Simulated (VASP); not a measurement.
Input of a VASP 6.6.1 run:

The input INCAR:

```
SYSTEM = FrF
PREC = Accurate
ENCUT = 600
EDIFF = 1E-6
ISMEAR = 0
SIGMA = 0.05
LREAL = .False.
LASPH = .True.
NELM = 120
ALGO = Normal
ISIF = 2
LWAVE = .False.
LCHARG = .False.
GGA = PS
NBANDS = 15
GGA_COMPAT = .False.
```

KPOINTS

```
regular mesh
0
Gamma
  6 6 6
  0 0 0
```

File POSCAR:

```
FrF
1.0
    3.7238669905      0.0000000000      0.0000000000
    0.0000000000      3.7238669905      0.0000000000
    0.0000000000      0.0000000000      3.7238669905
Fr F
1 1
Direct
    0.0000000000      0.0000000000      0.0000000000
    0.5000000000      0.5000000000      0.5000000000
```

Potentials or basis: VASP PAW PBE potentials, release 64 (Fr_sv, F).

The run is started by

```console
$ cat potpaw_PBE.64/Fr_sv/POTCAR potpaw_PBE.64/F/POTCAR > POTCAR
$ mpirun -np 1 vasp_std > vasp.out
```

(1) What does it give for the pressure?

(2) What does it give for the band gap on the k mesh?

## Answers

(1) -0.8 GPa.

(2) 5.07 eV.

Caveat: the PAW data sets were made with another functional, which shifts forces and pressure a little; spin-orbit coupling is left out, which moves the levels of the heavy elements.

Time and hardware: the PBEsol single point behind this (2 atoms in its input) needed 18 s on one MPI rank of Intel Xeon Platinum 8488C (Sapphire Rapids). The host was shared, so the time is rough.
